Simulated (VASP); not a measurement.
Crystal: PbSe.

```
Pb Se
1.0
     0.16851    3.13366    3.13366
     3.13366    0.16851    3.13366
     3.13366    3.13366    0.16851
Pb Se
1 1
Direct
  0.00000 0.00000 0.00000
  0.50000 0.50000 0.50000
```

This cell differs from its parent crystal: epitaxial 111 strain -4.0%.

Base run:

```yaml
Program: VASP 6.6.1
Functional: PBE
Potentials_or_basis: VASP PAW PBE potentials, release 64 (Pb_d, Se)
Cutoff: 520 eV
k_mesh: 8 × 8 × 8
Occupations: fermi-dirac, width 0.02 eV
Spin: no spin polarisation
```

Its results: band gap on the k mesh zero (bands 10 and 11 overlap by 0.33 eV); pressure 3.0 GPa.

Task: The run is repeated on the same cell with these changes: functional from PBE to r2SCAN; further incar settings from ALGO = Normal; EDIFF = 1e-06; NBANDS = 17 to ALGO = Normal; EDIFF = 1e-07; NBANDS = 17. What comes out?

Result: Band gap on the k mesh zero (bands 10 and 11 overlap by 0.09 eV); pressure 2.1 GPa.

Caveats: semilocal functionals underestimate gaps, and a narrow one can read as zero; spin-orbit coupling is left out, which moves the levels of the heavy elements; the cell stands under pressure (at least some runs); the PAW data sets were made with another functional, which shifts forces and pressure a little (at least some runs).

Wall-clock times with 2 atoms in the input: PBE single point, 50 s; r2SCAN single point, 3.1 min. They ran on one MPI rank of Intel Xeon Platinum 8488C (Sapphire Rapids). Launch command: `mpirun -np 1 vasp_std > vasp.out`. The times give a sense of scale, and aren't a controlled comparison. The hosts were shared with other jobs.
